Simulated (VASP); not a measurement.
A run of VASP 6.6.1:

Contents of POSCAR:

```
MgPd
1.0
    3.1364434200      0.0000000000      0.0000000000
    0.0000000000      3.1364434200      0.0000000000
    0.0000000000      0.0000000000      3.1364434200
Mg Pd
1 1
Direct
    0.0000000000      0.0000000000      0.0000000000
    0.5000000000      0.5000000000      0.5000000000
```

Contents of INCAR.step1:

```
SYSTEM = MgPd
  PREC = Accurate
  ENCUT = 520
  ISMEAR = -1
  SIGMA = 0.1
  LREAL = .FALSE.
  LASPH = .TRUE.
  NELM = 80
  GGA = PE
  ALGO = Normal
  EDIFF = 1E-4
  LWAVE = .TRUE.
  LCHARG = .FALSE.
```

File INCAR.step2:

```
SYSTEM = MgPd
  PREC = Accurate
  ENCUT = 520
  EDIFF = 1E-6
  ISMEAR = -1
  SIGMA = 0.1
  LREAL = .FALSE.
  LASPH = .TRUE.
  NELM = 80
  ALGO = Normal
  ISIF = 2
  LWAVE = .FALSE.
  LCHARG = .FALSE.
  METAGGA = R2SCAN
  LMIXTAU = .TRUE.
  IBRION = 2
  NSW = 50
  EDIFFG = -0.01
  ISTART = 1
```

The input KPOINTS:

```
regular mesh
0
G
  11 11 11
  0 0 0
```

Potentials or basis: VASP PAW PBE potentials, release 64 (Mg, Pd).

Command:

```bash
$ cat potpaw_PBE.64/Mg/POTCAR potpaw_PBE.64/Pd/POTCAR > POTCAR
$ cp INCAR.step1 INCAR
$ mpirun -np 1 vasp_std > vasp.out
$ cp INCAR.step2 INCAR
$ mpirun -np 1 vasp_std > vasp.out
```

Hardware: 1 thread of Intel(R) Xeon(R) Platinum 8488C (Sapphire Rapids) (shared host).

Estimate the wall time of this run.

It took 25 s on 1 thread of Intel(R) Xeon(R) Platinum 8488C (Sapphire Rapids) (shared host), peak memory 0.15 GiB. Counts: k points 56, ion steps 1.
